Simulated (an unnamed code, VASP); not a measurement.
## As: VASP beside the unnamed code

```
As
1.0
    -2.70368    0.00000   -2.70368
     0.00000   -2.70368   -2.70368
    -2.70368   -2.70368    0.00000
As
2
Direct
  0.27635 0.22714 0.25690
  0.72365 0.77286 0.74310
```

Alike in both runs: task single point; functional PBE-based screened hybrid with a share of 0.25 of exact exchange and HFSCREEN = 0.4; k mesh 5 × 5 × 5; occupations fermi-dirac, width 0.05 eV; no spin polarisation.

|  | VASP | unnamed code |
| --- | --- | --- |
| version | VASP 6.6.1 | unnamed code |
| potentials or method | VASP PAW PBE potentials, release 64 (As) | unnamed-code PAW |
| plane-wave cutoff (eV) | 520 | 420 |
| valence electrons in the cell | 10 | 30 |

|  | VASP | unnamed code | unnamed code less VASP |
| --- | --- | --- | --- |
| gap on the k mesh at the Fermi level (eV) | 0.18 | 0.18 | +0.001 |
| least direct gap on the mesh (eV) | 0.37 | 0.36 | -0.005 |
| pressure (GPa) | 1.5 | 1.9 | +0.39 |
| traceless stress, the component that is largest in VASP (GPa) | -1.67 | -1.66 | +0.008 |
| rms of the force components (eV/Å) | 0.506 | 0.500 | -0.0058 |

VASP's potentials were made for PBE, not for PBE-based screened hybrid. Atom by atom the forces differ by 0.006 eV/Å (rms over components). The functional is the same, so the differences come from potentials, cutoffs and numerics. VASP's potentials hold 10 valence electrons a cell and the unnamed code's 30, so a difference there can come from the potentials and not from the codes.

Noted on the unnamed code's run: odd divisions of the mesh miss points on the zone boundary, where band edges often lie, so the gap on the mesh can be too wide.

Cost of the runs:

|  | VASP | unnamed code |
| --- | --- | --- |
| wall time | not given | 28 s |
| run on | 1 core | 2 threads |
| processor | Intel Xeon 8259CL | AMD EPYC 7R13 (Zen 3) |
| GPUs | none | 1 NVIDIA H100 GPU |
| launch command | `mpirun -np 1 vasp_std > vasp.out` | not recorded |

Each time is that of a single run on a shared host, so it is rough. A run may also have computed things that aren't shown. The unnamed code was a development build.
